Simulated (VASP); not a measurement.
Runs of VASP 6.6.1 on Ru. The structure is that of space group Im-3m (No. 229), or close to it. The cells are those of the table. This isn't the form of Ru at room conditions, which is hcp.

```csv
task,cell,k mesh,gap on the mesh (eV),pressure (GPa),relaxed volume (Å³/atom)
single point,"a = 2.643 Å, angles 109.5°, 1 atom",10 × 10 × 10,none,(a),-
single point,"a = 2.644 Å, angles 109.5°, 1 atom",20 × 20 × 20,none,-0.1,-
relaxation of cell and atoms,"relaxed from a = 2.643 Å, angles 109.5°, 1 atom",20 × 20 × 20,none,0.0,14.23
relaxation of cell and atoms,"relaxed from a = 2.582 Å, angles 109.5°, 1 atom",10 × 10 × 10,none,-0.2,14.23
```

Alike in all rows: level PBE; potentials or basis VASP PAW PBE potentials, release 64 (Ru_pv); no spin polarisation; cutoff (eV) 500; smearing gaussian 0.1 eV.

Estimate the missing entries.

(a) 0.2.

A k mesh can miss the band edges, and the runs leave out spin-orbit coupling on Ru.

A gap of «none» marks levels without a gap at the run's occupations.

Wall times: PBE single point (2 runs), 7 to 42 s each; PBE cell relaxation (2 runs), 50 to 83 s each. They ran on one MPI rank of Intel Xeon (Emerald Rapids) or Intel Xeon 8481C. Launch command: `mpirun -np 1 vasp_std > vasp.out`. Each time covers all that its run computed. The hosts were shared with other jobs.
